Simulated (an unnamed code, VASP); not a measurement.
**One calculation of V2CF2, two programs**

```xyz
5
Lattice="2.9608 0.0000 0.0000 -1.4804 2.5641 0.0000 0.0000 0.0000 22.6198" Properties=species:S:1:pos:R:3 pbc="T T T"
V     0.0000    1.7094   12.3327
V     1.4804    0.8547   10.2871
C     0.0000    0.0000   11.3099
F     1.4804    0.8547   13.6198
F     0.0000    1.7094    9.0000
```

Alike in both runs: functional PBE; dispersion D3(BJ); k mesh 12 × 12 × 1; occupations gaussian, width 0.05 eV; no spin polarisation.

The unnamed code relaxed the structure, and its values are those at the end. VASP's run is a single point on that final structure, the one shown.

|  | VASP | unnamed code |
| --- | --- | --- |
| version | VASP 6.6.1 | unnamed code |
| potentials or method | VASP PAW PBE potentials, release 64 (V_sv, C, F) | scalar-relativistic, plane waves, PAW |
| plane-wave cutoff (eV) | 520 | 600 |
| valence electrons in the cell | 44 | 44 |

|  | VASP | unnamed code | unnamed code less VASP |
| --- | --- | --- | --- |
| gap on the k mesh at the Fermi level (eV) | none | none | - |
| rms of the force components (eV/Å) | 0.022 | 0.001 | -0.0215 |

A gap of «none» marks a metal or a gap that the smearing closes.

Cost of the runs:

- unnamed code: 28 s of wall time on 1 thread of an Arm Neoverse V1, started by `dft run input.yaml --threads 1 --pin off --max-ram 2211MiB --backend cpu --events-out ev --progress --plain --runs-dir out`.

Each time is that of a single run on a shared host, so it is rough. The unnamed code's time covers its whole relaxation, of 2 steps. The unnamed code was a development build.
